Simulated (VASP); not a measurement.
Here is a VASP 6.6.1 calculation.

Contents of INCAR:

```
ALGO = Normal
EDIFF = 1E-6
ENCUT = 500
GGA = PE
GGA_COMPAT = F
ISIF = 2
ISMEAR = 0
ISPIN = 2
LASPH = T
LCHARG = F
LMAXMIX = 4
LORBIT = 11
LREAL = F
LWAVE = F
MAGMOM = 4 0 0 0
NBANDS = 40
NELM = 200
PREC = Accurate
SIGMA = 0.1
```

The input KPOINTS:

```
k-points
0
Gamma
  6 6 6
```

POSCAR

```
MnGe3
1.0
    0.0000000000      3.3573325052      3.3573325052
    3.3573325052      0.0000000000      3.3573325052
    3.3573325052      3.3573325052      0.0000000000
Mn Ge
1 3
Direct
    0.0000000000      0.0000000000      0.0000000000
    0.5000000000      0.5000000000      0.5000000000
    0.2500000000      0.2500000000      0.2500000000
    0.7500000000      0.7500000000      0.7500000000
```

Potentials or basis: VASP PAW PBE potentials, release 64 (Mn_pv, Ge_d).

Run with:

```console
$ cat potpaw_PBE.64/Mn_pv/POTCAR potpaw_PBE.64/Ge_d/POTCAR > POTCAR
$ mpirun -np 1 vasp_std > vasp.out
```

Question: What does it give for the net moment?

Answer: 3.56 μB per cell.

Question: Estimate the pressure.

Answer: -3.8 GPa.

Question: Estimate the site moments.

Answer: Mn +3.66; Ge -0.00, -0.09 (each value once) μB.

Caveat: the cell stands under tension.

Cost: the PBE single point behind this (4 atoms in its input) took 3.2 min of wall time on one MPI rank of Intel Xeon 8481C. The host was shared with other jobs.
